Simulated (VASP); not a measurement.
A run of VASP 6.6.1 is set up as follows.

INCAR

```
PREC = Accurate ; ENCUT = 400
EDIFF = 1E-6 ; ISMEAR = 0
SIGMA = 0.02 ; LREAL = False
LASPH = True ; NELM = 120
ALGO = Normal ; ISIF = 2
LWAVE = False ; LCHARG = False
LDIPOL = True ; IDIPOL = 3
DIPOL = 0.5 0.5 0.500 ; GGA = PE
IVDW = 12 ; NBANDS = 16
GGA_COMPAT = False ; NELMDL = -8
```

Contents of KPOINTS:

```
Automatic mesh
0
Gamma
  9 9 1
```

Contents of POSCAR:

```
ZnSe
1.0
    4.1380000000      0.0000000000      0.0000000000
   -2.0690000000      3.5836131208      0.0000000000
    0.0000000000      0.0000000000     28.0000000000
Zn Se
1 1
Direct
    0.3333333333      0.6666666667      0.5178571429
    0.6666666667      0.3333333333      0.4821428571
```

Potentials or basis: VASP PAW PBE potentials, release 64 (Zn, Se).

Launch:

```bash
$ cat potpaw_PBE.64/Zn/POTCAR potpaw_PBE.64/Se/POTCAR > POTCAR
$ mpirun -np 1 vasp_std > vasp.out
```

Estimate the largest force.

1.769 eV/Å.

What does it give for the dispersion energy per atom?

-0.128 eV.

Forces in eV/Å, atoms in the order of the input:
```
Zn   0.000  0.000 -1.769
Se   0.000  0.000  1.769
```

Cost: the PBE+D3(BJ) single point behind this (2 atoms in its input) took 2.4 min of wall time on one MPI rank of Intel Xeon 8481C. The host was shared with other jobs, which can slow a run.
